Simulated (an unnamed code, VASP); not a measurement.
# Two plane-wave programs on Ge2Pt3

Contents of INCAR:

```
SYSTEM = Ge2Pt3
ALGO = Normal
EDIFF = 1E-7
EDIFFG = -0.01
ENCUT = 500
GGA = PE
GGA_COMPAT = .FALSE.
IBRION = 2
ISIF = 3
ISMEAR = 0
LASPH = .TRUE.
LCHARG = .FALSE.
LREAL = .FALSE.
LWAVE = .FALSE.
NELM = 120
NELMIN = 4
NSW = 100
PREC = Accurate
SIGMA = 0.1
```

The input KPOINTS:

```
k-points
0
G
  8 8 6
  0 0 0
```

Contents of POSCAR:

```
Ge2Pt3
1.0
    3.6356156786      0.0000000000      0.0000000000
    0.0000000000      3.6356156786      0.0000000000
    0.0000000000      0.0000000000      6.4473775879
Ge Pt
2 3
Direct
    0.5000000000      0.0000000000      0.2543774510
    0.0000000000      0.5000000000      0.7456225490
    0.0000000000      0.0000000000      0.0000000000
    0.5000000000      0.0000000000      0.6373902497
    0.0000000000      0.5000000000      0.3626097503
```

Input for the unnamed code:

```yaml
crystal:
  lattice:
    - [3.6356156786, 0.0, 0.0]
    - [0.0, 3.6356156786, 0.0]
    - [0.0, 0.0, 6.4473775879]
  atoms:
    - { symbol: Ge, position: [0.5, 0.0, 0.254377451] }
    - { symbol: Ge, position: [0.0, 0.5, 0.745622549] }
    - { symbol: Pt, position: [0.0, 0.0, 0.0] }
    - { symbol: Pt, position: [0.5, 0.0, 0.6373902497] }
    - { symbol: Pt, position: [0.0, 0.5, 0.3626097503] }
basis:
  ecutwfc: 420
kpoints:
  mp_grid: { grid: [8, 8, 6] }
hamiltonian:
  xc: pbe
scf:
  occupations: { method: gaussian, width: 0.1 }
output:
  forces: true
  stress: true
  eigenvalues: true
relax:
  adjacent_minimum: "off"
  f_tol: 0.01
  max_steps: 80
  cell: { stress_tol: 0.05 }
```

Change from the starting cell: species swapped into the P2Rh3 type (P-4m2, No. 115).

Alike in both runs: task relaxation of cell and atoms; functional PBE; k mesh 8 × 8 × 6; occupations gaussian, width 0.1 eV; no spin polarisation.

```csv
,VASP,unnamed code
version,VASP 6.6.1,unnamed code
potentials or method,"VASP PAW PBE potentials, release 64 (Ge_d, Pt)","scalar-relativistic, plane waves, PAW"
plane-wave cutoff (eV),500,420
valence electrons in the cell,58,82
```

VASP gave:

- gap on the k mesh at the Fermi level, each at its own relaxed structure (eV): none
- relaxed volume (Å³/atom): 17.01
- relaxed length of the cell vector where the two differ most in proportion (Å): 3.626

**Question.** What did the unnamed code give for the same quantities?

**Answer.** gap on the k mesh at the Fermi level, each at its own relaxed structure (eV): none; relaxed volume (Å³/atom): 17.01; relaxed length of the cell vector where the two differ most in proportion (Å): 3.627.

A gap of «none» marks a metal or a gap that the smearing closes. VASP's potentials hold 58 valence electrons a cell and the unnamed code's 82, so a difference there can come from the potentials and not from the codes.

Spin-orbit coupling is off throughout.

Time and hardware:

|  | unnamed code | VASP |
| --- | --- | --- |
| wall time | 199 s | not given |
| run on | 1 thread | 1 core |
| processor | Intel Xeon at 2.5 GHz (Skylake/Cascade Lake) | virtual AMD Turin |
| launch command | `dft run input.yaml --threads 1 --pin off --max-ram 2560MiB --backend cpu --events-out ev --progress --plain --runs-dir out` | `mpirun -np 1 vasp_std > vasp.out` |

Each run was timed once on a shared host, so it is rough. The unnamed code's time covers its whole relaxation, of 4 steps. The unnamed code was a development build.
